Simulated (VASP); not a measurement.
# Be in VASP: notebook

Be is run at these levels: PBE; tasks: single point.

Program: VASP 6.6.1. These are calculated values, not measurements. Logs are shortened: lines on timing, memory, paths and dates and some standing lists are left out, and cuts for length are marked.

## (1) The cell of the first run

Symmetry: C2/m, No. 12, monoclinic system. The conventional cell has a = 3.879 Å, b = 2.243 Å, c = 7.366 Å, α = 90.00°, β = 99.99°, γ = 90.00°. Within 2.9 Å of Be (site symmetry m) lie 12 Be at 2.23 to 2.26 Å. Within 2.9 Å of Be (site symmetry m) lie 12 Be at 2.20 to 2.24 Å.

## (2) Single point, PBE

INCAR

```
SYSTEM = Be
PREC = Accurate
ENCUT = 520
EDIFF = 1E-7
ISMEAR = 0
SIGMA = 0.1
LREAL = .False.
LASPH = .True.
NELM = 80
ALGO = Fast
ISIF = 2
LWAVE = .False.
LCHARG = .True.
GGA = PE
LELF = .True.
LVHAR = .True.
NBANDS = 12
```

KPOINTS

```
regular mesh
0
Gamma
  8 8 4
  0 0 0
```

POSCAR

```
Be
1.0
    1.9393321369     -1.1214446964     -0.0307680693
    1.9393321369      1.1214446964     -0.0307680693
   -1.1628750750      0.0000000000      7.2733289591
Be
4
Direct
    0.2092902517      0.2092902517      0.6271676589
    0.7907097483      0.7907097483      0.3728323411
    0.3740035136      0.3740035136      0.1229033307
    0.6259964864      0.6259964864      0.8770966693
```

Potentials or basis: VASP PAW PBE potentials, release 64 (Be).

Command:

```console
$ cat potpaw_PBE.64/Be/POTCAR > POTCAR
$ mpirun -np 1 vasp_std > vasp.out
```

OUTCAR:

```text
SYSTEM = Be
   PREC = Accurate
   ENCUT = 520
   EDIFF = 1E-7
   ISMEAR = 0
   LREAL = .False.
   LASPH = .True.
   NELM = 80
   ISIF = 2
   GGA = PE

 ion  position               nearest neighbor table
   1  0.209  0.209  0.627-   4 2.23   4 2.23   4 2.23   2 2.25   2 2.25   2 2.26
   2  0.791  0.791  0.373-   3 2.23   3 2.23   3 2.23   1 2.25   1 2.25   1 2.26
   3  0.374  0.374  0.123-   4 2.20   4 2.20   4 2.20   2 2.23   2 2.23   2 2.23
   4  0.626  0.626  0.877-   3 2.20   3 2.20   3 2.20   1 2.23   1 2.23   1 2.23

  LATTYP: Found a base centered monoclinic cell.
 ALAT       =     3.8791523875
 B/A-ratio  =     0.5781905862
 C/A-ratio  =     1.8987920742
 COS(beta)  =    -0.1735214647

  Lattice vectors:

 A1 = (   1.9393321369,  -1.1214446964,  -0.0307680693)
 A2 = (   1.9393321369,   1.1214446964,  -0.0307680693)
 A3 = (  -1.1628750750,   0.0000000000,   7.2733289591)

Analysis of symmetry for initial positions (statically):
=====================================================================
 Subroutine PRICEL returns:
 Original cell was already a primitive cell.

 Routine SETGRP: Setting up the symmetry group for a
 base centered monoclinic supercell.

 Subroutine GETGRP returns: Found  4 space group operations
 (whereof  4 operations were pure point group operations)
 out of a pool of  4 trial point group operations.

The static configuration has the point symmetry C_2h.

Analysis of symmetry for dynamics (positions and initial velocities):
=====================================================================
 Subroutine PRICEL returns:
 Original cell was already a primitive cell.

 Routine SETGRP: Setting up the symmetry group for a
 base centered monoclinic supercell.

 Subroutine GETGRP returns: Found  4 space group operations
 (whereof  4 operations were pure point group operations)
 out of a pool of  4 trial point group operations.

The dynamic configuration has the point symmetry C_2h.

 Subroutine INISYM returns: Found  4 space group operations
 (whereof  4 operations are pure point group operations),
 and found     1 'primitive' translations

----------------------------------------------------------------------------------------

                                     Primitive cell

  volume of cell :      31.5566

  direct lattice vectors                    reciprocal lattice vectors
     1.939332137 -1.121444696 -0.030768069     0.258476361 -0.445853462  0.041325742
     1.939332137  1.121444696 -0.030768069     0.258476361  0.445853462  0.041325742
    -1.162875075  0.000000000  7.273328959     0.002186844  0.000000000  0.137838263

[... 97 lines left out ...]
   PSTRESS=    0.0 pullay stress
   NELECT =       8.0000    total number of electrons
   NUPDOWN=      -1.0000    fix difference up-down
   EMIN   =  10.00;   EMAX   =-10.00  energy-range for DOS
   EFERMI =   0.00;   METHOD = LEGACY
   ISMEAR =     0;   SIGMA  =   0.10  broadening in eV -4-tet -1-fermi 0-gaus
   EFERMI_NEDOS =   21; number of points for ismear=-14 and -15
   IALGO  =     68    algorithm
   IMIX   =      4    mixing-type and parameters
     AMIX     =   0.40;   BMIX     =  1.00
     AMIX_MAG =   1.60;   BMIX_MAG =  1.00
  volume/ion in A,a.u.               =       7.89        53.24
  Fermi-wavevector in a.u.,A,eV,Ry     =   1.036115  1.957974 14.606328  1.073535
  Thomas-Fermi vector in A             =   2.170491
   LORBIT       =      0    0 simple, 1 ext, 2 COOP (PROOUT), +10 PAW based schemes
   GGA     = PE    functional components
   LHFCALC =     F    Hartree Fock is set to
   AEXX    =    0.0000 exact exchange contribution
   IVDW    =     0    specifies the selected vdW correction
   LEPSILON=     F    determine dielectric tensor
   LRPA    =     F    only Hartree local field effects (RPA)
 non-spin polarized calculation
 RMM-DIIS sequential band-by-band and
 Gauss-broadening in eV      SIGMA  =   0.10
  energy-cutoff  :      520.00
  volume of cell :       31.56
 maximum number of plane-waves:       863
 NGX is ok and might be reduce to    18
   NGX =  9   NGY =  9   NGZ = 27

 number of electron       8.0000000 magnetization

 Free energy of the ion-electron system (eV)
  ---------------------------------------------------
  ext. energy  EPLUGINS =         0.00000000
  ---------------------------------------------------
  free energy    TOTEN  =       -14.94641916 eV

  energy without entropy =      -14.94488016  energy(sigma->0) =      -14.94564966

 E-fermi :   7.7441     XC(G=0): -10.6149

 val. band max:        7.7061729862   @ k =  -0.3750  -0.3750   0.2500
 cond. band min:       7.8706652387   @ k =   0.1250   0.0000  -0.0000
 fundamental gap:      0.1644922526
 Fermi energy:         7.7440817789

 k-point     1 :       0.0000    0.0000    0.0000
  band No.  band energies     occupation
      1      -4.3224      2.00000
      2      -2.2348      2.00000
      3      -2.2302      2.00000
      4       2.3442      2.00000
      5       7.6903      1.55332
      6      16.9634      0.00000
      7      16.9733      0.00000
      8      23.6909      0.00000
      9      23.7471      0.00000
     10      24.9853      0.00000
     11      25.0038      0.00000
     12      25.0178      0.00000
[... 331 lines left out ...]
 k-point    24 :       0.2500   -0.0000    0.2500
  band No.  band energies     occupation
      1      -2.2552      2.00000
      2      -1.5585      2.00000
      3       1.2435      2.00000
      4       3.2808      2.00000
      5       9.7731      0.00000
      6      13.4368      0.00000
      7      15.5855      0.00000
      8      16.8830      0.00000
      9      17.6652      0.00000
     10      19.4081      0.00000
     11      20.1825      0.00000
     12      22.5005      0.00000

 [... further k-points ...]
[... 5 lines left out ...]
  --------------------------------------------------------------------------------------
  -------------------------------------------------------------------------------------
  Total        0.0303439      0.0272674      0.0416909      0.0000000      0.0000000      0.0005912
  in kB        1.5406064      1.3844061      2.1167117      0.0000000      0.0000000      0.0300174
  external PRESSURE =       1.6805747 kB  Pullay stress =       0.0000000 kB

 VOLUME and BASIS-vectors are now :
 -----------------------------------------------------------------------------
  energy-cutoff  :      520.00
  volume of cell :       31.56
      direct lattice vectors                 reciprocal lattice vectors
     1.939332137 -1.121444696 -0.030768069     0.258476361 -0.445853462  0.041325742
     1.939332137  1.121444696 -0.030768069     0.258476361  0.445853462  0.041325742
    -1.162875075  0.000000000  7.273328959     0.002186844  0.000000000  0.137838263

 POSITION                                       TOTAL-FORCE (eV/Angst)
 -----------------------------------------------------------------------------------
      0.08245      0.00000      4.54872        -0.000108      0.000000     -0.003114
      2.63334      0.00000      2.66308         0.000108      0.000000      0.003114
      1.30771      0.00000      0.87090         0.000070      0.000000      0.002020
      1.40808      0.00000      6.34089        -0.000070      0.000000     -0.002020
 -----------------------------------------------------------------------------------
    total drift:                                0.000000      0.000000      0.000000

  FREE ENERGIE OF THE ION-ELECTRON SYSTEM (eV)
  ---------------------------------------------------
  free  energy   TOTEN  =       -14.9464191623 eV

  energy  without entropy=      -14.9448801586  energy(sigma->0) =      -14.94564966
```

Run time: 13 s. Hardware: 1 thread of Intel Xeon 6975P-C (Granite Rapids), shared host; peak memory 0.15 GiB.

What came out:

```
Free energy            : -14.9464 eV
Pressure               : 0.2 GPa
Largest force          : 0.003 eV/Å
Band gap on the k mesh : zero (bands 4 and 5 overlap by 0.41 eV)
```

Forces on the atoms (eV/Å):
```
Be   0.000  0.000 -0.003
Be   0.000  0.000  0.003
Be   0.000  0.000  0.002
Be   0.000  0.000 -0.002
```

Caveat: the k points lie up to 0.41 Å⁻¹ apart.

(Part 1 of 2 ends here.)

The gap in the log of VASP goes by the Fermi energy; the results here count the filled bands.